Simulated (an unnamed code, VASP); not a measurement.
# Two plane-wave programs on CaO

The input INCAR:

```
SYSTEM = CaO
  ALGO = Normal
  EDIFF = 1E-6
  ENCUT = 600
  GGA = PS
  GGA_COMPAT = .False.
  ISIF = 2
  ISMEAR = -1
  LASPH = .True.
  LCHARG = .True.
  LELF = .True.
  LREAL = .False.
  LVHAR = .True.
  LWAVE = .False.
  NBANDS = 15
  NELM = 120
  PREC = Accurate
  SIGMA = 0.05
```

KPOINTS

```
k-points
0
Gamma
  8 8 8
  0 0 0
```

File POSCAR:

```
CaO
1.0
    0.0120177785      2.4035556960      2.4035556960
    2.4035556960      0.0120177785      2.4035556960
    2.4155734745      2.4155734745      0.0000000000
Ca O
1 1
Direct
    0.0000000000      0.0000000000      0.0000000000
    0.5000000000      0.5000000000      0.5000000000
```

Contents of input.yaml:

```yaml
crystal:
  lattice:
    - [0.0120177785, 2.403555696, 2.403555696]
    - [2.403555696, 0.0120177785, 2.403555696]
    - [2.4155734745, 2.4155734745, 0.0]
  atoms:
    - { symbol: Ca, position: [0.0, 0.0, 0.0] }
    - { symbol: O, position: [0.5, 0.5, 0.5] }
hamiltonian:
  xc: pbesol
  pseudopotentials: { kind: paw }
kpoints:
  mp_grid: { grid: [8, 8, 8] }
  band_path:
    path:
      - [[0.0, 0.0, 0.0], [0.373753125, -0.373753125, 0.0], [0.25000625, -0.4975, -0.24749375], [0.0, -0.5, -0.5], [0.25, -0.25, -0.5], [0.5, 0.0, 0.0], [0.626246875, 0.373753125, 0.0], [0.5, 0.5, 0.0], [0.0, 0.0, 0.0], [-0.376253125, -0.376253125, -0.75250625], [0.0, 0.0, -0.5], [0.25, -0.25, -0.5]]
      - [[-0.25000625, -0.5025, -0.75250625], [-0.376253125, -0.376253125, -0.75250625]]
      - [[0.376253125, 0.376253125, -0.24749375], [0.5, 0.5, 0.0]]
    npoints: 14
scf:
  occupations: { method: fermi_dirac, width: 0.05 }
  n_extra_bands: 6
output:
  forces: true
  stress: true
  eigenvalues: true
  fatbands: true
```

Alike in both runs: functional PBEsol; k mesh 8 × 8 × 8; occupations fermi-dirac, width 0.05 eV; no spin polarisation.

|  | VASP | unnamed code |
| --- | --- | --- |
| version | VASP 6.6.1 | unnamed code |
| potentials or method | VASP PAW PBE potentials, release 64 (Ca_sv, O) | unnamed-code PAW |
| plane-wave cutoff (eV) | 600 | 420 |
| valence electrons in the cell | 16 | 16 |
| task | single point | band structure |

```csv
,VASP,unnamed code,unnamed code less VASP
gap on the k mesh at the Fermi level (eV),3.52,3.54,+0.021
least direct gap on the mesh (eV),3.89,3.91,+0.019
pressure (GPa),-2.3,-2.7,-0.48
"traceless stress, the component that is largest in VASP (GPa)",-0.76,-0.77,-0.006
```

VASP's potentials were made for PBE, not for PBEsol.

Time and hardware:

|  | VASP | unnamed code |
| --- | --- | --- |
| wall time | not given | 3.5 s |
| run on | 1 core | 1 thread |
| processor | Intel Xeon 8259CL | Intel Xeon at 2.3 GHz |
| launch command | `mpirun -np 1 vasp_std > vasp.out` | `dft run input.yaml --threads 1 --pin off --max-ram 3584MiB --backend cpu --events-out ev --progress --plain --runs-dir out` |

Each run was timed once on a host shared with other jobs, which can slow it. A time includes anything else that the run computed. The unnamed code was a development build. These times show the scale of the cost.
